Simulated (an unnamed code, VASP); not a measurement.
One calculation of BaTe, two programs

```xyz
2
Lattice="0.0000 3.4476 3.4476 3.4476 0.0000 3.4476 3.4476 3.4476 0.0000" Properties=species:S:1:pos:R:3 pbc="T T T"
Ba    3.4476    3.4476    3.4476
Te    0.0000    0.0000    0.0000
```

Alike in both runs: task single point; functional PBEsol; k mesh 8 × 8 × 8; occupations gaussian, width 0.05 eV; no spin polarisation.

|  | VASP | unnamed code |
| --- | --- | --- |
| version | VASP 6.6.1 | unnamed code |
| potentials or method | VASP PAW PBE potentials, release 64 (Ba_sv, Te) | scalar-relativistic, plane waves, PAW |
| plane-wave cutoff (eV) | 520 | 420 |
| valence electrons in the cell | 16 | 26 |

```csv
,VASP,unnamed code,unnamed code less VASP
gap on the k mesh at the Fermi level (eV),1.32,1.42,+0.094
least direct gap on the mesh (eV),1.71,1.77,+0.059
pressure (GPa),1.1,0.7,-0.41
```

VASP's potentials were made for PBE, not for PBEsol. VASP's potentials hold 16 valence electrons a cell and the unnamed code's 26, so a difference there can come from the potentials and not from the codes.

Spin-orbit coupling is off throughout.
